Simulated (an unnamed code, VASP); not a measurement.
## LiBPt: VASP beside the unnamed code

```
Li B Pt
1.0
     2.81253    0.00000    0.00000
     0.00000    2.81253    0.00000
     0.00000    0.00000    3.95076
Li B Pt
1 1 1
Cartesian
  1.4063 1.4063 1.9754
  1.4063 1.4063 0.0000
  0.0000 0.0000 0.0000
```

Change from the starting cell: species swapped into the LiHPd type (P4/mmm, No. 123).

Alike in both runs: task relaxation of cell and atoms; functional PBE; k mesh 6 × 6 × 4; occupations gaussian, width 0.1 eV; no spin polarisation.

```csv
,VASP,unnamed code
version,VASP 6.6.1,unnamed code
potentials or method,"VASP PAW PBE potentials, release 64 (Li_sv, B, Pt), cutoff 600 eV","scalar-relativistic, plane waves, PAW"
valence electrons in the cell,16,24
```

|  | VASP | unnamed code | unnamed code less VASP |
| --- | --- | --- | --- |
| gap on the k mesh at the Fermi level, each at its own relaxed structure (eV) | none | none | - |
| relaxed volume (Å³/atom) | 14.03 | 13.99 | -0.033 |
| relaxed length of the cell vector where the two differ most in proportion (Å) | 4.549 | 4.539 | -0.0101 |

A gap of «none» marks a metal or a gap that the smearing closes. VASP's potentials hold 16 valence electrons a cell and the unnamed code's 24, so a difference there can come from the potentials and not from the codes.

The k mesh is coarse, so the values compare programs but aren't converged. Spin-orbit coupling is off throughout. Noted on VASP's run: the cutoff is under 1.25 times that of the potentials, so the pressure is a little rough; the volume moved by over 15 %.

Run times:

|  | VASP | unnamed code |
| --- | --- | --- |
| wall time | not given | 7 s |
| run on | 1 core | 1 thread |
| processor | Intel Xeon 6975P-C (Granite Rapids) | Intel Xeon 6975P-C (Granite Rapids) |
| launch command | `mpirun -np 1 vasp_std > vasp.out` | `dft run input.yaml --threads 1 --pin off --max-ram 2560MiB --backend cpu --events-out ev --progress --plain --runs-dir out` |

Each run was timed once on a host shared with other jobs, which can slow it. The unnamed code's time covers its whole relaxation, of 8 steps. The unnamed code was a development build.
